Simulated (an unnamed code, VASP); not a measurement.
Al2SbP: VASP beside the unnamed code

```
P Al Sb
1.0
     4.11379    0.00000    0.00000
     0.00000    4.11379    0.00000
     0.00000    0.00000    5.83262
P Al Sb
1 2 1
Direct
  0.00000 0.00000 0.00000
  0.00000 0.50000 0.77759
  0.50000 0.00000 0.22241
  0.50000 0.50000 0.50000
```

Alike in both runs: task single point; functional r2SCAN; k mesh 6 × 6 × 4; no spin polarisation.

|  | VASP | unnamed code |
| --- | --- | --- |
| version | VASP 6.6.1 | unnamed code |
| potentials or method | VASP PAW PBE potentials, release 64 (P, Al, Sb) | plane waves, PAW |
| plane-wave cutoff (eV) | 520 | 500 |
| occupations | gaussian, width 0.01 eV | fixed |
| valence electrons in the cell | 16 | 26 |

|  | VASP | unnamed code | unnamed code less VASP |
| --- | --- | --- | --- |
| gap on the k mesh at the Fermi level (eV) | 0.96 | 0.97 | +0.009 |
| pressure (GPa) | 0.0 | 0.0 | -0.02 |
| rms of the force components (eV/Å) | 0.021 | 0.000 | -0.0207 |

VASP's potentials were made for PBE, not for r2SCAN. VASP's potentials hold 16 valence electrons a cell and the unnamed code's 26, so a difference there can come from the potentials and not from the codes.

Neither program's run includes spin-orbit coupling.

Run times:

|  | VASP | unnamed code |
| --- | --- | --- |
| wall time | not given | 6.1 s |
| run on | 1 core | 2 threads |
| processor | Intel Xeon Platinum 8259CL (Skylake/Cascade Lake) | Arm Neoverse V2 |
| launch command | `mpirun -np 1 vasp_std > vasp.out` | `dft run input.yaml --threads 2 --pin off --max-ram 2764MiB --backend cpu --events-out ev --progress --plain --runs-dir out` |

Each run was timed once on a shared host, so it is rough. A time includes anything else that the run computed. The unnamed code was a development build.
